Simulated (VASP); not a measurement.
Write the native input for VASP 6.6.1 that does the following.

| Property | Result |
| --- | --- |
| Task | single point |
| Functional | PBE |
| Dispersion | D3(BJ) |
| Potentials or basis | VASP PAW PBE potentials, release 64 (Ga_d, Sb) |
| Cutoff | 400 eV |
| k mesh | 6 × 6 × 1 |
| Occupations | gaussian, width 0.05 eV |
| Spin | no spin polarisation |
| Dipole correction | yes |
| Further INCAR settings | ALGO = Normal; EDIFF = 1e-06; NBANDS = 26; NELMDL = -8 |

The structure of GaSb lies in POSCAR:

```
GaSb
1.0
    4.3491655765      0.0000000000      0.0000000000
   -2.1745827882      3.7664878745      0.0000000000
    0.0000000000      0.0000000000     18.9102903910
Ga Sb
2 2
Direct
    0.3333333333      0.6666666667      0.2752546411
    0.3333333333      1.6666666667      0.5134923997
    0.6666666667      0.3333333333      0.2379656741
    0.6666666667      1.3333333333      0.4762034326
```

This cell differs from its parent crystal: layers slid over each other.

These files were run (other wordings do the same):

INCAR

```
  ALGO = Normal
  DIPOL = 0.5 0.5 0.376
  EDIFF = 1E-6
  ENCUT = 400
  GGA = PE
  GGA_COMPAT = F
  IDIPOL = 3
  ISIF = 2
  ISMEAR = 0
  IVDW = 12
  LASPH = T
  LCHARG = F
  LDIPOL = T
  LREAL = F
  LWAVE = F
  NBANDS = 26
  NELM = 120
  NELMDL = -8
  PREC = Accurate
  SIGMA = 0.05
```

KPOINTS

```
k-points
0
Gamma
  6 6 1
```

Potentials or basis: VASP PAW PBE potentials, release 64 (Ga_d, Sb).

Launch:

```bash
$ cat potpaw_PBE.64/Ga_d/POTCAR potpaw_PBE.64/Sb/POTCAR > POTCAR
$ mpirun -np 1 vasp_std > vasp.out
```

It gave:

```json
{"Largest force": "0.084 eV/Å", "Band gap on the k mesh": "0.27 eV (least direct gap 0.30 eV)", "Dispersion energy per atom": "-0.191 eV"}
```

Caveat: the cell differs from its parent crystal (layers slid over each other); semilocal functionals underestimate gaps, and a narrow one can read as zero; spin-orbit coupling is left out, which moves the levels of the heavy elements.

Run time: 66 s on 1 thread of Intel Xeon 8481C, on a shared host, peak memory 0.3 GiB.
